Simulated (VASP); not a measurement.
Wanted: the native input for a VASP 6.6.1 run.

| Property | Result |
| --- | --- |
| Task | single point |
| Functional | PBE |
| Potentials or basis | VASP PAW PBE potentials, release 64 (Ru_pv) |
| Cutoff | 520 eV |
| k mesh | 7 × 5 × 16 |
| Occupations | gaussian, width 0.1 eV |
| Spin | no spin polarisation |
| Dipole correction | no |
| Further INCAR settings | ALGO = Fast; EDIFF = 1e-06; NBANDS = 51 |

The structure of Ru lies in POSCAR:

```
Ru
1.0
    5.1157960412      0.0000001344      0.0018561354
   -2.5578978191      7.6736944193     -0.0020391020
   -1.5092836733      0.9830852519      2.0800749021
Ru
6
Direct
    0.2501308508      0.4458108127      0.5805826517
    0.2501308508      0.1124774793      0.5805826517
    0.2501308508      0.7791441460      0.5805826517
    0.7498691492      0.5541891873      0.4194173483
    0.7498691492      0.2208558540      0.4194173483
    0.7498691492      0.8875225207      0.4194173483
```

These files were run (other wordings do the same):

INCAR

```
  PREC = Accurate
  ENCUT = 520
  EDIFF = 1E-6
  ISMEAR = 0
  SIGMA = 0.1
  LREAL = False
  LASPH = True
  NELM = 80
  ALGO = Fast
  ISIF = 2
  LWAVE = False
  LCHARG = True
  GGA = PE
  LELF = True
  LVHAR = True
  NBANDS = 51
```

KPOINTS

```
Automatic mesh
0
Gamma
  7 5 16
```

Potentials or basis: VASP PAW PBE potentials, release 64 (Ru_pv).

The run is started by

```sh
$ cat potpaw_PBE.64/Ru_pv/POTCAR > POTCAR
$ mpirun -np 1 vasp_std > vasp.out
```

It gave:

| Quantity | Value |
| --- | --- |
| Pressure | 4.1 GPa |
| Largest force | 0.003 eV/Å |
| Band gap on the k mesh | zero (bands 42 and 43 overlap by 2.37 eV) |

Caveat: the stress differs along the axes, from -0 to 12 GPa.

Run time: 9.7 min on 1 thread of Intel(R) Xeon(R) 6975P-C (Granite Rapids), with other jobs on the host, peak memory 0.79 GiB.
